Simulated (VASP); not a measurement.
Set up this calculation in VASP 6.6.1, as the native input.

| Quantity | Value |
| --- | --- |
| Task | single point |
| Functional | r2SCAN |
| Potentials or basis | VASP PAW PBE potentials, release 64 (Ge_d) |
| Cutoff | 520 eV |
| k mesh | 7 × 7 × 4 |
| Occupations | methfessel-paxton, width 0.1 eV |
| Spin | no spin polarisation |
| Dipole correction | no |
| Further INCAR settings | ALGO = Normal; EDIFF = 1e-06; NBANDS = 36 |

Crystal: Ge.

```
Ge
1.0
     3.99759    0.00000    0.00000
    -1.99879    3.46201    0.00000
     0.00000    0.00000    6.59938
Ge
4
Direct
  0.66667 0.33333 0.06290
  0.33333 0.66667 0.56290
  0.66667 0.33333 0.43710
  0.33333 0.66667 0.93710
```

This isn't the form of Ge at room conditions, which is diamond.

The input as run:

POSCAR

```
Ge
1.0
    3.9975860000      0.0000000000      0.0000000000
   -1.9987930000      3.4620110000      0.0000000000
    0.0000000000      0.0000000000      6.5993780000
Ge
4
Direct
    0.6666666667      0.3333333333      0.0629010000
    0.3333333333      0.6666666667      0.5629010000
    0.6666666667      0.3333333333      0.4370990000
    0.3333333333      0.6666666667      0.9370990000
```

INCAR.step1

```
  PREC = Accurate
  ENCUT = 520
  ISMEAR = 1
  SIGMA = 0.1
  LREAL = F
  LASPH = T
  NELM = 80
  NBANDS = 36
  GGA = PE
  ALGO = Normal
  EDIFF = 1E-4
  LWAVE = T
  LCHARG = F
```

INCAR.step2

```
  PREC = Accurate
  ENCUT = 520
  EDIFF = 1E-6
  ISMEAR = 1
  SIGMA = 0.1
  LREAL = F
  LASPH = T
  NELM = 80
  ALGO = Normal
  ISIF = 2
  LWAVE = F
  LCHARG = T
  METAGGA = R2SCAN
  LMIXTAU = T
  LELF = T
  LVHAR = T
  NBANDS = 36
  ISTART = 1
```

KPOINTS

```
regular mesh
0
Gamma
  7 7 4
```

Potentials or basis: VASP PAW PBE potentials, release 64 (Ge_d).

Command:

```bash
$ cat potpaw_PBE.64/Ge_d/POTCAR > POTCAR
$ cp INCAR.step1 INCAR
$ mpirun -np 1 vasp_std > vasp.out
$ cp INCAR.step2 INCAR
$ mpirun -np 1 vasp_std > vasp.out
```

Results of the run:

```yaml
Pressure: 0.0 GPa
Largest_force: 0.009 eV/Å
Band_gap_on_the_k_mesh: 0.06 eV
```

Caveat: the PAW data sets were made with another functional, which shifts forces and pressure a little.

Wall time 2.8 min on 1 thread of Intel(R) Xeon(R) Platinum 8488C (Sapphire Rapids), with other jobs on the host, peak memory 0.23 GiB.
